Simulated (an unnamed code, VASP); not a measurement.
**LiF: VASP beside the unnamed code**

```
CELL_PARAMETERS angstrom
-1.26584 1.35957 4.78987
1.26584 -1.35957 4.78987
1.26584 1.35957 -4.78987
ATOMIC_POSITIONS crystal
Li 0.43866 0.43866 0.00000
Li 0.18825 0.18825 0.00000
F 0.06134 0.56134 0.50000
F 0.31175 0.81175 0.50000
```

Alike in both runs: task relaxation of cell and atoms; functional PBE; k mesh 10 × 10 × 10; occupations gaussian, width 0.1 eV; no spin polarisation.

```csv
,VASP,unnamed code
version,VASP 6.6.1,unnamed code
potentials or method,"VASP PAW PBE potentials, release 64 (Li_sv, F), cutoff 600 eV","scalar-relativistic, plane waves, PAW"
valence electrons in the cell,20,20
```

|  | VASP | unnamed code | unnamed code less VASP |
| --- | --- | --- | --- |
| gap on the k mesh at the Fermi level, each at its own relaxed structure (eV) | 6.64 | 6.62 | -0.021 |
| relaxed volume (Å³/atom) | 10.72 | 10.89 | +0.165 |
| relaxed cell length with the largest relative difference (Å) | 5.437 | 5.431 | -0.0055 |

Noted on VASP's run: the cutoff is short for stress, so the pressure is rough; the volume moved by over 15 %.

How long it took:

- unnamed code: 115 s of wall time on 1 thread of an Arm Neoverse V1, started by `dft run input.yaml --threads 1 --pin off --max-ram 2560MiB --backend cpu --events-out ev --progress --plain --runs-dir out`.

Each time is that of a single run on a shared host, so it is rough. The unnamed code's time covers its whole relaxation, of 11 steps. The unnamed code was a development build.
